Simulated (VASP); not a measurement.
# W in VASP: single point with PBE

Aim: the single point of W with PBE.

Everything below comes from runs of VASP 6.6.1. Logs are shortened: lines on timing, memory, paths and dates and some standing lists are left out, and cuts for length are marked.

## 1. The cell of the first run

The cell holds a slab with vacuum, 3 atoms: a = 2.874 Å, b = 2.874 Å, c = 23.833 Å, α = 90.00°, β = 90.00°, γ = 109.47°.

## 2. Single point, PBE

Input file INCAR:

```
SYSTEM = W
PREC = Accurate ; ENCUT = 400
EDIFF = 1E-6 ; ISMEAR = 1
SIGMA = 0.1 ; LREAL = .False.
LASPH = .True. ; NELM = 120
ALGO = Normal ; ISIF = 2
LWAVE = .False. ; LCHARG = .False.
LDIPOL = .True. ; IDIPOL = 3
DIPOL = 0.5 0.5 0.628 ; GGA = PE
NBANDS = 28 ; GGA_COMPAT = .False.
NELMDL = -8
```

Input file KPOINTS:

```
regular mesh
0
Gamma
  12 12 1
  0 0 0
```

Input file POSCAR:

```
W
1.0
    2.8742890860      0.0000000043      0.0000000000
   -0.9580963242      2.7099057518      0.0000000000
    0.0000000000      0.0000000000     23.8328973579
W
3
Direct
    0.4994495500      0.5005504500      0.5381691621
    0.9993136739      0.0006863261      0.6292509003
    0.4992464798      0.5007535202      0.7160674366
```

Potentials or basis: VASP PAW PBE potentials, release 64 (W_sv).

Started as:

```
$ cat potpaw_PBE.64/W_sv/POTCAR > POTCAR
$ mpirun -np 1 vasp_std > vasp.out
```

OUTCAR:

```text
SYSTEM = W
   PREC = Accurate
   ENCUT = 400
   EDIFF = 1E-6
   ISMEAR = 1
   LREAL = .False.
   LASPH = .True.
   NELM = 120
   ISIF = 2
   GGA = PE
   NELMDL = -8

 ion  position               nearest neighbor table
   1  0.499  0.501  0.538-   2 2.73   2 2.73   2 3.20   2 3.20
   2  0.999  0.001  0.629-   3 2.65   3 2.65   1 2.73   1 2.73   3 3.13   3 3.13   1 3.20   1 3.20

   3  0.499  0.501  0.716-   2 2.65   2 2.65   2 3.13   2 3.13

  LATTYP: Found a base centered orthorhombic cell.
 ALAT       =     3.3189431913
 B/A-ratio  =     1.4142135392
 C/A-ratio  =     7.1808693261

  Lattice vectors:

 A1 = (   2.8742890860,   0.0000000043,   0.0000000000)
 A2 = (  -0.9580963242,   2.7099057518,   0.0000000000)
 A3 = (   0.0000000000,   0.0000000000,  23.8328973579)

Analysis of symmetry for initial positions (statically):
=====================================================================
 Subroutine PRICEL returns:
 Original cell was already a primitive cell.

 Routine SETGRP: Setting up the symmetry group for a
 base centered orthorhombic supercell.

 Subroutine GETGRP returns: Found  2 space group operations
 (whereof  2 operations were pure point group operations)
 out of a pool of  8 trial point group operations.

The static configuration has the point symmetry C_1h.

Analysis of symmetry for dynamics (positions and initial velocities):
=====================================================================
 Subroutine PRICEL returns:
 Original cell was already a primitive cell.

 Routine SETGRP: Setting up the symmetry group for a
 base centered orthorhombic supercell.

 Subroutine GETGRP returns: Found  2 space group operations
 (whereof  2 operations were pure point group operations)
 out of a pool of  8 trial point group operations.

The dynamic configuration has the point symmetry C_1h.

 Subroutine INISYM returns: Found  2 space group operations
 (whereof  2 operations are pure point group operations),
 and found     1 'primitive' translations

----------------------------------------------------------------------------------------

                                     Primitive cell

  volume of cell :     185.6357

  direct lattice vectors                    reciprocal lattice vectors
     2.874289086  0.000000004  0.000000000     0.347912117  0.123005503  0.000000000
    -0.958096324  2.709905752  0.000000000    -0.000000001  0.369016523  0.000000000
     0.000000000  0.000000000 23.832897358     0.000000000  0.000000000  0.041958809

  length of vectors
     2.874289086  2.874289086 23.832897358     0.369016523  0.369016523  0.041958809

  position of ions in fractional coordinates (direct lattice)
     0.499449550  0.500550450  0.538169162
     0.999313674  0.000686326  0.629250900
     0.499246480  0.500753520  0.716067437

  ion indices of the primitive-cell ions
   primitive index   ion index
                 1           1
                 2           2
                 3           3

----------------------------------------------------------------------------------------

 KPOINTS: regular mesh

Automatic generation of k-mesh.
 Grid dimensions read from file:
 generate k-points for:   12   12    1

 Generating k-lattice:

  Cartesian coordinates                     Fractional coordinates (reciprocal lattice)
     0.028992676  0.010250459  0.000000000     0.083333333 -0.000000000  0.000000000
    -0.000000000  0.030751377  0.000000000     0.000000000  0.083333333  0.000000000
     0.000000000  0.000000000  0.041958809     0.000000000  0.000000000  1.000000000

  Length of vectors
     0.030751377  0.030751377  0.041958809

  Shift w.r.t. Gamma in fractional coordinates (k-lattice)
     0.000000000  0.000000000  0.000000000

 Subroutine IBZKPT returns following result:
 ===========================================

 Found     43 irreducible k-points:

 Following reciprocal coordinates:
            Coordinates               Weight
  0.000000  0.000000  0.000000      1.000000
  0.083333 -0.000000  0.000000      4.000000
  0.166667 -0.000000  0.000000      4.000000
  0.250000 -0.000000  0.000000      4.000000
  0.333333 -0.000000  0.000000      4.000000
  0.416667 -0.000000  0.000000      4.000000
[... 16 lines left out ...]
  0.500000  0.166667  0.000000      4.000000
 -0.416667  0.166667  0.000000      4.000000
 [... further k-points ...]
   k-points           NKPTS =     43   k-points in BZ     NKDIM =     43   number of bands    NBANDS=     28
   number of dos      NEDOS =    301   number of ions     NIONS =      3
   total plane-waves  NPLWV =  64000
   dimension x,y,z NGX =    20 NGY =   20 NGZ =  160
   dimension x,y,z NGXF=    40 NGYF=   40 NGZF=  320
   ions per type =               3
   NGX,Y,Z   is equivalent  to a cutoff of  11.57, 11.57, 11.16 a.u.
   NGXF,Y,Z  is equivalent  to a cutoff of  23.14, 23.14, 22.32 a.u.
 SYSTEM =  W
   PREC   = accura    normal or accurate (medium, high low for compatibility)
   ISTART =      0    job   : 0-new  1-cont  2-samecut
   ICHARG =      2    charge: 1-file 2-atom 10-const
   ISPIN  =      1    spin polarized calculation?
   LNONCOLLINEAR =      F non collinear calculations
   LSORBIT =      F    spin-orbit coupling
   LASPH  =      T    aspherical Exc in radial PAW
   ENCUT  =  400.0 eV  29.40 Ry    5.42 a.u.   4.69  4.69 38.87*2*pi/ulx,y,z
   NELM   =    120;   NELMIN=  2; NELMDL= -8     # of ELM steps
   EDIFF  = 0.1E-05   stopping-criterion for ELM
   LREAL  =      F    real-space projection
   EDIFFG = 0.1E-04   stopping-criterion for IOM
   NSW    =      0    number of steps for IOM
   IBRION =     -1    ionic relax: 0-MD 1-quasi-New 2-CG
   NFREE  =      0    steps in history (QN), initial steepest desc. (CG)
   ISIF   =      2    stress and relaxation
   ISYM   =      2    0-nonsym 1-usesym 2-fastsym
   POTIM  = 0.5000    time-step for ionic-motion
   TEBEG  =    0.0;   TEEND  =   0.0 temperature during run
   PSTRESS=    0.0 pullay stress
   NELECT =      42.0000    total number of electrons
   NUPDOWN=      -1.0000    fix difference up-down
   EMIN   =  10.00;   EMAX   =-10.00  energy-range for DOS
   EFERMI =   0.00;   METHOD = LEGACY
   ISMEAR =     1;   SIGMA  =   0.10  broadening in eV -4-tet -1-fermi 0-gaus
   EFERMI_NEDOS =   21; number of points for ismear=-14 and -15
   IALGO  =     38    algorithm
   IMIX   =      4    mixing-type and parameters
     AMIX     =   0.40;   BMIX     =  1.00
     AMIX_MAG =   1.60;   BMIX_MAG =  1.00
  volume/ion in A,a.u.               =      61.88       417.58
  Fermi-wavevector in a.u.,A,eV,Ry     =   0.997556  1.885108 13.539411  0.995119
  Thomas-Fermi vector in A             =   2.129721
   LORBIT       =      0    0 simple, 1 ext, 2 COOP (PROOUT), +10 PAW based schemes
   GGA     = PE    functional components
   LHFCALC =     F    Hartree Fock is set to
   AEXX    =    0.0000 exact exchange contribution
   IVDW    =     0    specifies the selected vdW correction
   LEPSILON=     F    determine dielectric tensor
   LRPA    =     F    only Hartree local field effects (RPA)
 non-spin polarized calculation
 Methfessel and Paxton  Order N= 1 SIGMA  =   0.10
  energy-cutoff  :      400.00
  volume of cell :      185.64
 maximum number of plane-waves:      3417
   NGX =  9   NGY =  9   NGZ = 77

 dipolmoment           0.000000      0.000000      0.091050 electrons x Angstroem

 number of electron      42.0000006 magnetization

 dipolmoment           0.000000      0.000000     -0.004678 electrons x Angstroem

 Free energy of the ion-electron system (eV)
  ---------------------------------------------------
  ext. energy  EPLUGINS =         0.00000000
  ---------------------------------------------------
  free energy    TOTEN  =       -35.31702194 eV

  energy without entropy =      -35.31950846  energy(sigma->0) =      -35.31785078

 E-fermi :  -0.5459     XC(G=0):  -4.5187

 val. band max:       -0.5675643077   @ k =  -0.2500   0.2500   0.0000
 cond. band min:      -0.4531228482   @ k =   0.2500   0.1667   0.0000
 fundamental gap:      0.1144414596
 Fermi energy:        -0.5458708348

 k-point     1 :       0.0000    0.0000    0.0000
  band No.  band energies     occupation
      1     -74.7059      2.00000
      2     -74.6027      2.00000
      3     -74.5259      2.00000
      4     -39.3468      2.00000
      5     -38.9108      2.00000
      6     -38.7900      2.00000
[... 20 lines left out ...]
     27       1.3698     -0.00000
     28       1.6959      0.00000

 k-point     2 :       0.0833   -0.0000    0.0000
  band No.  band energies     occupation
      1     -74.7021      2.00000
      2     -74.6007      2.00000
      3     -74.5246      2.00000
      4     -39.3329      2.00000
      5     -38.9585      2.00000
      6     -38.7588      2.00000
[... 20 lines left out ...]
     27       1.5327      0.00000
     28       1.8872      0.00000

 k-point     3 :       0.1667   -0.0000    0.0000
  band No.  band energies     occupation
      1     -74.6914      2.00000
      2     -74.5955      2.00000
      3     -74.5211      2.00000
      4     -39.2952      2.00000
      5     -39.0550      2.00000
      6     -38.7257      2.00000
[... 20 lines left out ...]
     27       1.4992      0.00000
     28       2.0767      0.00000

 k-point     4 :       0.2500   -0.0000    0.0000
  band No.  band energies     occupation
      1     -74.6763      2.00000
      2     -74.5887      2.00000
      3     -74.5164      2.00000
      4     -39.2488      2.00000
      5     -39.1724      2.00000
      6     -38.7667      2.00000
[... 20 lines left out ...]
     27       1.6471      0.00000
     28       2.2281      0.00000

 k-point     5 :       0.3333   -0.0000    0.0000
  band No.  band energies     occupation
      1     -74.6605      2.00000
      2     -74.5825      2.00000
      3     -74.5118      2.00000
      4     -39.2956      2.00000
      5     -39.2150      2.00000
      6     -38.8436      2.00000
[... 20 lines left out ...]
     27       2.0666      0.00000
     28       2.4322      0.00000

 k-point     6 :       0.4167   -0.0000    0.0000
  band No.  band energies     occupation
      1     -74.6482      2.00000
      2     -74.5786      2.00000
      3     -74.5084      2.00000
      4     -39.3834      2.00000
      5     -39.2245      2.00000
      6     -38.9212      2.00000
[... 463 lines left out ...]
      5     -39.1678      2.00000
      6     -38.8828      2.00000
[... 20 lines left out ...]
     27       2.4610      0.00000
     28       2.6942      0.00000

 k-point    22 :       0.4167    0.1667    0.0000
  band No.  band energies     occupation
      1     -74.6388      2.00000
      2     -74.5716      2.00000
      3     -74.5014      2.00000
      4     -39.3618      2.00000
      5     -39.1885      2.00000
      6     -38.9525      2.00000
[... 20 lines left out ...]
     27       2.8817      0.00000
     28       3.6587      0.00000

 k-point    23 :       0.5000    0.1667    0.0000
  band No.  band energies     occupation
      1     -74.6416      2.00000
      2     -74.5684      2.00000
      3     -74.4978      2.00000
      4     -39.3557      2.00000
      5     -39.1988      2.00000
      6     -38.9794      2.00000
[... 20 lines left out ...]
     27       3.3091      0.00000
     28       4.8895      0.00000

 k-point    24 :      -0.4167    0.1667    0.0000
  band No.  band energies     occupation
      1     -74.6510      2.00000
      2     -74.5690      2.00000
      3     -74.4974      2.00000
      4     -39.2906      2.00000
      5     -39.1989      2.00000
      6     -38.9470      2.00000
[... 20 lines left out ...]
     27       2.9404      0.00000
     28       3.6763      0.00000

 [... further k-points ...]

------------------------ aborting loop because EDIFF is reached ----------------------------------------

 vacuum level on the upper side and lower side of the slab       (xc-potential included)        -0.186        -0.045

  FORCE on cell =-STRESS in cart. coord.  units (eV):
  Direction    XX          YY          ZZ          XY          YZ          ZX
  --------------------------------------------------------------------------------------
  -------------------------------------------------------------------------------------
  Total       -9.2118506     -9.6980128     -1.1640456     -0.6875372     -0.0035365      0.0050014
  in kB      -79.5052842    -83.7012341    -10.0465995     -5.9339696     -0.0305228      0.0431660
  external PRESSURE =     -57.7510393 kB  Pullay stress =       0.0000000 kB

 VOLUME and BASIS-vectors are now :
 -----------------------------------------------------------------------------
  energy-cutoff  :      400.00
  volume of cell :      185.64
      direct lattice vectors                 reciprocal lattice vectors
     2.874289086  0.000000004  0.000000000     0.347912117  0.123005503  0.000000000
    -0.958096324  2.709905752  0.000000000    -0.000000001  0.369016523  0.000000000
     0.000000000  0.000000000 23.832897358     0.000000000  0.000000000  0.041958809

 POSITION                                       TOTAL-FORCE (eV/Angst)
 -----------------------------------------------------------------------------------
      0.95599      1.35644     12.82613        -0.001495      0.001057      0.610993
      2.87166      0.00186     14.99687         0.000655     -0.000463     -0.708133
      0.95521      1.35699     17.06596         0.000839     -0.000594      0.097140
 -----------------------------------------------------------------------------------
    total drift:                                0.000204     -0.000144      0.001336

  FREE ENERGIE OF THE ION-ELECTRON SYSTEM (eV)
  ---------------------------------------------------
  free  energy   TOTEN  =       -35.3170219424 eV

  energy  without entropy=      -35.3195084566  energy(sigma->0) =      -35.31785078

 vacuum level on the upper side and lower side of the slab         4.024         4.147
```

It took 6.5 min on 1 thread of Intel Xeon 8481C, shared host; peak memory 0.3 GiB.

Results:

```yaml
Free_energy: -35.3170 eV
Largest_force: 0.708 eV/Å
Band_gap_on_the_k_mesh: zero (bands 21 and 22 overlap by 1.68 eV)
```

Forces on the atoms (eV/Å):
```
W   -0.001  0.001  0.611
W    0.001  0.000 -0.708
W    0.001 -0.001  0.097
```

Levels at points of the mesh, in eV from the Fermi level:
| k point | band 18 | band 19 | band 20 | band 21 | band 22 | band 23 | band 24 | band 25 |
| --- | --- | --- | --- | --- | --- | --- | --- | --- |
| (0.00, 0.00, 0.00) | -1.10 | -1.07 | -0.81 | -0.76 | -0.39 | 1.15 | 1.64 | 1.76 |
| (0.50, 0.00, 0.00) | -2.13 | -1.51 | -0.12 | 1.14 | 1.45 | 1.72 | 1.88 | 2.08 |
| (0.50, 0.50, 0.00) | -2.70 | -0.11 | 0.47 | 0.68 | 1.83 | 2.09 | 2.99 | 3.64 |

Caveat: spin-orbit coupling is left out, which moves the levels of the heavy elements.

The gap in the log of VASP goes by the Fermi energy; the results here count the filled bands.